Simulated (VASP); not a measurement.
A run of VASP 6.6.1 is set up as follows.

INCAR

```
SYSTEM = Se
ALGO = Normal
EDIFF = 1E-8
ENCUT = 400
GGA_COMPAT = .FALSE.
ISIF = 2
ISMEAR = -1
LASPH = .TRUE.
LCHARG = .FALSE.
LEFG = .TRUE.
LREAL = .FALSE.
LWAVE = .FALSE.
NBANDS = 16
NELM = 120
PREC = Accurate
SIGMA = 0.03
```

File KPOINTS:

```
k-points
0
G
  6 6 5
  0 0 0
```

Contents of POSCAR:

```
Se
1.0
    4.3661999489      0.0000000000      0.0000000000
   -2.1830999745      3.7812400738      0.0000000000
    0.0000000000      0.0000000000      5.0526720000
Se
3
Direct
    0.2254000000      0.0000000000      0.3333333333
    0.0000000000      0.2254000000      0.6666666667
    0.7746000000      0.7746000000      0.0000000000
```

Potentials or basis: VASP PAW LDA potentials, release 64 (Se).

Launch:

```console
$ cat potpaw_LDA.64/Se/POTCAR > POTCAR
$ mpirun -np 1 vasp_std > vasp.out
```

**Question.** What does it give for the band gap on the k mesh?

**Answer.** 1.22 eV (least direct gap 1.23 eV).

**Question.** Estimate the pressure.

**Answer.** -2.6 GPa.

**Question.** Estimate the largest force.

**Answer.** 0.045 eV/Å.

Forces in eV/Å, atoms in the order of the input:
```
Se   0.045  0.000  0.000
Se  -0.023  0.039  0.000
Se  -0.023 -0.039  0.000
```

Caveat: the cell differs from its parent crystal (zz strain of +2 %); without QUAD_EFG the Cq values of the log hold for a quadrupole moment of 1 mb, not for the nuclei. A k mesh can miss the band edges.

The VASP run behind this (3 atoms in its input) needed 14 s (wall time) on one MPI rank of Intel Xeon (Emerald Rapids). The host was shared, so the time is rough.
